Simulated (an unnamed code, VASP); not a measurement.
## Ta3AlN4: VASP beside the unnamed code

```
CELL_PARAMETERS angstrom
2.94873 0.00000 0.00000
0.00000 4.34444 0.00000
0.00000 0.00000 6.44352
ATOMIC_POSITIONS crystal
Ta 0.00000 0.00000 0.00000
Ta 0.50000 0.50000 0.24991
Ta 0.50000 0.50000 0.75009
Al 0.00000 0.00000 0.50000
N 0.00000 0.50000 0.00000
N 0.50000 0.00000 0.28571
N 0.00000 0.50000 0.50000
N 0.50000 0.00000 0.71429
```

Alike in both runs: task single point; functional PBE; k mesh 6 × 4 × 4; occupations gaussian, width 0.1 eV; collinear spin.

```csv
,VASP,unnamed code
version,VASP 6.6.1,unnamed code
potentials or method,"VASP PAW PBE potentials, release 64 (Ta_pv, Al, N)","scalar-relativistic, plane waves, PAW"
plane-wave cutoff (eV),520,420
valence electrons in the cell,56,62
```

|  | VASP | unnamed code | unnamed code less VASP |
| --- | --- | --- | --- |
| gap on the k mesh at the Fermi level (eV) | none | none | - |
| pressure (GPa) | 0.5 | 0.0 | -0.53 |
| traceless stress, the component that is largest in VASP (GPa) | 0.05 | 0.00 | -0.049 |
| rms of the force components (eV/Å) | 0.008 | 0.001 | -0.0077 |
| net moment per atom (μB) | 0.00 | 0.00 | 0.000 |

Atom by atom the forces differ by 0.009 eV/Å (rms over components). A gap of «none» marks a metal or a gap that the smearing closes. The functional is the same, so the differences come from potentials, cutoffs and numerics. VASP's potentials hold 56 valence electrons a cell and the unnamed code's 62, so a difference there can come from the potentials and not from the codes. The unnamed code's warnings: seeded moment not kept.

The k mesh is coarse, so the values compare programs but aren't converged. Neither program's run includes spin-orbit coupling.

Cost of the runs:

- unnamed code: 52 s of wall time on 1 thread of an Intel Xeon at 2.5 GHz (Skylake/Cascade Lake), started by `dft run input.yaml --threads 1 --pin off --max-ram 2560MiB --backend cpu --events-out ev --progress --plain --runs-dir out`.

Each run was timed once on a host shared with other jobs, which can slow it. A time includes anything else that the run computed. The unnamed code was a development build. These times show the scale of the cost.
